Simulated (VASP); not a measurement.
Runs of VASP 6.6.1 on Ni. The structure is that of space group Fm-3m (No. 225), or close to it. The cells are those of the table. 

```tsv
spin	fixed moment (μB)	cell	pressure (GPa)	moment (μB)
collinear, ferromagnetic start	0.875	a = 2.372 Å, angles 60.0°, 1 atom	21.1	0.88
collinear, ferromagnetic start	0.375	a = 2.320 Å, angles 60.0°, 1 atom	43.0	0.38
collinear, ferromagnetic start	1.0	a = 2.372 Å, angles 60.0°, 1 atom	23.3	1.00
collinear, ferromagnetic start	0.75	a = 2.372 Å, angles 60.0°, 1 atom	(a)	0.75
collinear	0.125	a = 2.320 Å, angles 60.0°, 1 atom	(b)	0.12
```

Alike in all rows: task single point; level LDA; potentials or basis VASP PAW LDA potentials, release 64 (Ni); k mesh 24 × 24 × 24; cutoff (eV) 520; smearing gaussian 0.15 eV.

Q: Estimate the missing entries.

A: (a) 19.5; (b) 42.7.

Caveats: the cell stands under pressure; the total moment is fixed, so each spin has its own Fermi level and the state may be an excited one.

Cost: 5 timed runs behind this (LDA single point) took 66 to 84 s of wall time each (median 69 s), on one MPI rank of Intel Xeon Platinum 8488C (Sapphire Rapids). Launch command: `mpirun -np 1 vasp_std > vasp.out`. The hosts were shared with other jobs.
